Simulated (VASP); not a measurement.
# Hf3H (Pm-3n) in VASP: relaxation of cell and atoms with PBE

Aim: the relaxation of cell and atoms of Hf3H with PBE.

Program: VASP 6.6.1. These are calculated values, not measurements. Logs are shortened: lines on timing, memory, paths and dates and some standing lists are left out, and cuts for length are marked.

## Step 1: The cell of the first run

It takes space group Pm-3n (No. 223, cubic). Conventional cell: a = 5.044 Å, b = 5.044 Å, c = 5.044 Å, α = 90.00°, β = 90.00°, γ = 90.00°. Within 3.3 Å of Hf (site symmetry -4m2) lie 10 Hf at 2.52 to 3.09 Å and 4 H at 2.82 Å. H (site symmetry m-3) has 12 Hf at 2.82 Å within 3.7 Å.

The cell was generated, and may not be a known phase.

## Step 2: Relaxation of cell and atoms, PBE

Contents of INCAR:

```
SYSTEM = Hf3H
PREC = Accurate
ENCUT = 500
EDIFF = 1E-7
ISMEAR = 0
SIGMA = 0.2
LREAL = .False.
LASPH = .True.
NELM = 120
ALGO = Normal
ISIF = 3
LWAVE = .False.
LCHARG = .False.
GGA = PE
IBRION = 2
NSW = 36
EDIFFG = -0.08
GGA_COMPAT = .False.
NELMIN = 4
```

Contents of KPOINTS:

```
Automatic mesh
0
Gamma
  3 3 3
  0 0 0
```

Contents of POSCAR:

```
Hf3H
1.0
    5.0438706700      0.0000000000      0.0000000000
    0.0000000000      5.0438706700      0.0000000000
    0.0000000000      0.0000000000      5.0438706700
Hf H
6 2
Direct
    0.2500000000      0.0000000000      0.5000000000
    0.7500000000      0.0000000000      0.5000000000
    0.5000000000      0.2500000000      0.0000000000
    0.5000000000      0.7500000000      0.0000000000
    0.0000000000      0.5000000000      0.2500000000
    0.0000000000      0.5000000000      0.7500000000
    0.0000000000      0.0000000000      0.0000000000
    0.5000000000      0.5000000000      0.5000000000
```

Potentials or basis: VASP PAW PBE potentials, release 64 (Hf_pv, H).

Launch:

```sh
cat potpaw_PBE.64/Hf_pv/POTCAR potpaw_PBE.64/H/POTCAR > POTCAR
mpirun -np 1 vasp_std > vasp.out
```

OUTCAR:

```text
SYSTEM = Hf3H
   PREC = Accurate
   ENCUT = 500
   EDIFF = 1E-7
   ISMEAR = 0
   LREAL = .False.
   LASPH = .True.
   NELM = 120
   ISIF = 3
   GGA = PE
   IBRION = 2
   NSW = 36
   EDIFFG = -0.08
   NELMIN = 4

 ion  position               nearest neighbor table
   1  0.250  0.000  0.500-   2 2.52   2 2.52   4 3.09   5 3.09   6 3.09   3 3.09   4 3.09   5 3.09
                             6 3.09   3 3.09
   2  0.750  0.000  0.500-   1 2.52   1 2.52   4 3.09   5 3.09   6 3.09   3 3.09   4 3.09   5 3.09
                             6 3.09   3 3.09
   3  0.500  0.250  0.000-   4 2.52   4 2.52   1 3.09   5 3.09   6 3.09   1 3.09   2 3.09   2 3.09
                             5 3.09   6 3.09
   4  0.500  0.750  0.000-   3 2.52   3 2.52   1 3.09   5 3.09   6 3.09   1 3.09   2 3.09   2 3.09
                             5 3.09   6 3.09
   5  0.000  0.500  0.250-   6 2.52   6 2.52   3 3.09   4 3.09   1 3.09   2 3.09   1 3.09   2 3.09
                             3 3.09   4 3.09
   6  0.000  0.500  0.750-   5 2.52   5 2.52   3 3.09   4 3.09   1 3.09   2 3.09   1 3.09   2 3.09
                             3 3.09   4 3.09
   7  0.000  0.000  0.000-
   8  0.500  0.500  0.500-

  LATTYP: Found a simple cubic cell.
 ALAT       =     5.0438706700

  Lattice vectors:

 A1 = (   5.0438706700,   0.0000000000,   0.0000000000)
 A2 = (   0.0000000000,   5.0438706700,   0.0000000000)
 A3 = (   0.0000000000,   0.0000000000,   5.0438706700)

Analysis of symmetry for initial positions (statically):
=====================================================================
 Subroutine PRICEL returns:
 Original cell was already a primitive cell.

 Routine SETGRP: Setting up the symmetry group for a
 simple cubic supercell.

 Subroutine GETGRP returns: Found 48 space group operations
 (whereof 24 operations were pure point group operations)
 out of a pool of 48 trial point group operations.

The static configuration has the point symmetry T_h .
 The point group associated with its full space group is O_h .

Analysis of symmetry for dynamics (positions and initial velocities):
=====================================================================
 Subroutine PRICEL returns:
 Original cell was already a primitive cell.

 Routine SETGRP: Setting up the symmetry group for a
 simple cubic supercell.

 Subroutine GETGRP returns: Found 48 space group operations
 (whereof 24 operations were pure point group operations)
 out of a pool of 48 trial point group operations.

The dynamic configuration has the point symmetry T_h .
 The point group associated with its full space group is O_h .

 Subroutine INISYM returns: Found 48 space group operations
 (whereof 24 operations are pure point group operations),
[... 95 lines left out ...]
   POTIM  = 0.5000    time-step for ionic-motion
   TEBEG  =    0.0;   TEEND  =   0.0 temperature during run
   PSTRESS=    0.0 pullay stress
   NELECT =      62.0000    total number of electrons
   NUPDOWN=      -1.0000    fix difference up-down
   EMIN   =  10.00;   EMAX   =-10.00  energy-range for DOS
   EFERMI =   0.00;   METHOD = LEGACY
   ISMEAR =     0;   SIGMA  =   0.20  broadening in eV -4-tet -1-fermi 0-gaus
   EFERMI_NEDOS =   21; number of points for ismear=-14 and -15
   IALGO  =     38    algorithm
   IMIX   =      4    mixing-type and parameters
     AMIX     =   0.40;   BMIX     =  1.00
     AMIX_MAG =   1.60;   BMIX_MAG =  1.00
  volume/ion in A,a.u.               =      16.04       108.24
  Fermi-wavevector in a.u.,A,eV,Ry     =   1.284620  2.427580 22.453006  1.650249
  Thomas-Fermi vector in A             =   2.416803
   LORBIT       =      0    0 simple, 1 ext, 2 COOP (PROOUT), +10 PAW based schemes
   GGA     = PE    functional components
   LHFCALC =     F    Hartree Fock is set to
   AEXX    =    0.0000 exact exchange contribution
   IVDW    =     0    specifies the selected vdW correction
   LEPSILON=     F    determine dielectric tensor
   LRPA    =     F    only Hartree local field effects (RPA)
 conjugate gradient relaxation of ions
 non-spin polarized calculation
 Gauss-broadening in eV      SIGMA  =   0.20
  energy-cutoff  :      500.00
  volume of cell :      128.32
 maximum number of plane-waves:      3289
 NGX is ok and might be reduce to    40

--------------------------------------- Ionic step        1  -------------------------------------------

 number of electron      62.0000002 magnetization

 Free energy of the ion-electron system (eV)
  ---------------------------------------------------
  ext. energy  EPLUGINS =         0.00000000
  ---------------------------------------------------
  free energy    TOTEN  =       -58.39728147 eV

  energy without entropy =      -58.28473572  energy(sigma->0) =      -58.34100859

------------------------ aborting loop because EDIFF is reached ----------------------------------------

  FORCE on cell =-STRESS in cart. coord.  units (eV):
  Direction    XX          YY          ZZ          XY          YZ          ZX
  --------------------------------------------------------------------------------------
  -------------------------------------------------------------------------------------
  Total       16.4845417     16.4845417     16.4845417      0.0000000      0.0000000      0.0000000
  in kB      205.8238192    205.8238192    205.8238192      0.0000000      0.0000000      0.0000000
  external PRESSURE =     205.8238192 kB  Pullay stress =       0.0000000 kB
[... 29 lines left out ...]
--------------------------------------- Ionic step        2  -------------------------------------------

 number of electron      61.9999975 magnetization

 E-fermi :   3.4035     XC(G=0): -10.3101

 val. band max:        3.2672443172   @ k =   0.3333   0.0000   0.0000
 cond. band min:       3.4221350039   @ k =   0.3333   0.3333   0.0000
 fundamental gap:      0.1548906867
 Fermi energy:         3.4035235467

 k-point     1 :       0.0000    0.0000    0.0000
  band No.  band energies     occupation
      1     -27.9585      2.00000
      2     -27.9585      2.00000
      3     -27.8472      2.00000
      4     -27.5089      2.00000
      5     -27.5089      2.00000
      6     -27.5089      2.00000
[... 190 lines left out ...]
--------------------------------------- Ionic step        3  -------------------------------------------

 number of electron      61.9999991 magnetization

 Free energy of the ion-electron system (eV)
  ---------------------------------------------------
  ext. energy  EPLUGINS =         0.00000000
  ---------------------------------------------------
  free energy    TOTEN  =       -59.76763131 eV

  energy without entropy =      -59.59146850  energy(sigma->0) =      -59.67954990

 E-fermi :   4.0449     XC(G=0): -10.7828

 val. band max:        3.8720906686   @ k =   0.3333   0.3333   0.0000
 cond. band min:       4.1019204721   @ k =   0.3333   0.3333   0.0000
 fundamental gap:      0.2298298035
 Fermi energy:         4.0448945660

 k-point     1 :       0.0000    0.0000    0.0000
  band No.  band energies     occupation
      1     -27.3455      2.00000
      2     -27.3455      2.00000
      3     -27.1837      2.00000
      4     -26.6533      2.00000
      5     -26.6533      2.00000
      6     -26.6533      2.00000
[... 184 lines left out ...]
  FREE ENERGIE OF THE ION-ELECTRON SYSTEM (eV)
  ---------------------------------------------------
  free  energy   TOTEN  =       -59.7676313067 eV

  energy  without entropy=      -59.5914684992  energy(sigma->0) =      -59.67954990

 reached required accuracy - stopping structural energy minimisation
```

OSZICAR:

```text
N       E                     dE             d eps       ncg     rms          rms(c)
DAV:   1     0.282201345228E+03    0.28220E+03   -0.34147E+04   296   0.157E+03
DAV:   2    -0.375452527861E+02   -0.31975E+03   -0.31043E+03   332   0.399E+02
DAV:   3    -0.586534470109E+02   -0.21108E+02   -0.19560E+02   371   0.574E+01
[... 33 lines left out ...]
DAV:   7    -0.597676321063E+02   -0.12452E-05   -0.26795E-04   395   0.613E-02    0.706E-02
DAV:   8    -0.597676334795E+02   -0.13733E-05   -0.38768E-05   374   0.223E-02    0.201E-02
DAV:   9    -0.597676313972E+02    0.20824E-05   -0.39085E-06   376   0.734E-03    0.515E-03
DAV:  10    -0.597676312754E+02    0.12176E-06   -0.39871E-07   296   0.289E-03    0.234E-03
DAV:  11    -0.597676313067E+02   -0.31339E-07   -0.30717E-08   208   0.996E-04
   3 F= -.59767631E+02 E0= -.59679550E+02  d E =-.137035E+01
```

Wall time 1.8 min (1 thread of Intel Xeon (Emerald Rapids), shared host); peak memory 0.24 GiB.

Results:

| Quantity | Value |
| --- | --- |
| Free energy | -59.7676 eV |
| Relaxed volume | 19.10 Å³/atom |
| Relaxed cell | a = 5.346 Å, b = 5.346 Å, c = 5.346 Å, α = 90.00°, β = 90.00°, γ = 90.00° |
| Space group after relaxing (to 0.1 Å) | Pm-3n (No. 223) |
| Energy gained by relaxing | 171.3 meV/atom |
| Ionic steps | 3 |
| Pressure after relaxing | 0.0 GPa |
| Band gap on the k mesh | zero (bands 31 and 32 overlap by 0.95 eV) |

Step by step:
```tsv
step	energy change (eV)	largest force (eV/Å)	pressure (GPa)	volume (Å³)
1	0.0000	0.0000	20.58	128.32
2	-0.9000	0.0000	-7.78	170.52
3	-1.3703	0.0000	-0.04	152.79
```

Final structure:
```
CELL_PARAMETERS angstrom
5.34609 0.00000 0.00000
0.00000 5.34609 0.00000
0.00000 0.00000 5.34609
ATOMIC_POSITIONS crystal
Hf 0.25000 0.00000 0.50000
Hf 0.75000 0.00000 0.50000
Hf 0.50000 0.25000 0.00000
Hf 0.50000 0.75000 0.00000
Hf 0.00000 0.50000 0.25000
Hf 0.00000 0.50000 0.75000
H 0.00000 0.00000 0.00000
H 0.50000 0.50000 0.50000
```

Caveat: the k points lie up to 0.39 Å⁻¹ apart in the final cell, too coarse for converged energies and pressures of a metal; the volume moved by over 15 % at a fixed basis, so the end points are rough; spin-orbit coupling is left out, which moves the levels of the heavy elements.

The gap in the log of VASP goes by the Fermi energy; the results here count the filled bands.